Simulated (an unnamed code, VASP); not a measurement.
**BN: VASP beside the unnamed code**

```
CELL_PARAMETERS angstrom
2.50399 0.02504 0.02504
-1.23031 2.15600 0.00917
0.06661 0.06661 6.66120
ATOMIC_POSITIONS crystal
B 0.33333 0.66667 0.25000
B 0.66667 0.33333 0.75000
N 0.33333 0.66667 0.75000
N 0.66667 0.33333 0.25000
```

Change from the starting cell: equal xy, yz and zx shear strains of +2 %, crystal datasets.

Alike in both runs: task electric field gradients; functional PBEsol; k mesh 11 × 11 × 4; occupations fermi-dirac, width 0.02 eV; no spin polarisation.

```csv
,VASP,unnamed code
version,VASP 6.6.1,unnamed code
potentials or method,"VASP PAW PBE potentials, release 64 (B, N), cutoff 520 eV","all-electron PAW with datasets made for the crystal, scalar-relativistic"
```

```tsv
	VASP	unnamed code	unnamed code less VASP
gap on the k mesh at the Fermi level (eV)	4.15	4.15	+0.006
pressure (GPa)	0.8	0.5	-0.32
traceless stress, the component that is largest in VASP (GPa)	-7.50	-7.47	+0.027
rms of the force components (eV/Å)	0.152	0.151	-0.0016
size of Vzz on the site where it differs most (V/Å²)	34.6	28.6	-6.06
```

VASP's potentials were made for PBE, not for PBEsol. Atom by atom the forces differ by 0.002 eV/Å (rms over components). The unnamed code ran all-electron here, and VASP with PAW potentials.

How long it took:

|  | VASP | unnamed code |
| --- | --- | --- |
| wall time | not given | 28 s |
| run on | 1 core | 1 thread |
| processor | Intel Xeon Platinum 8488C (Sapphire Rapids) | Arm Neoverse V2 |
| launch command | `mpirun -np 1 vasp_std > vasp.out` | `dft run input.yaml --threads 1 --pin off --max-ram 6144MiB --backend cpu --events-out ev --progress --plain --runs-dir out` |

Each time is that of a single run on a host shared with other jobs, which can slow it. A time includes anything else that the run computed. The unnamed code was a development build.
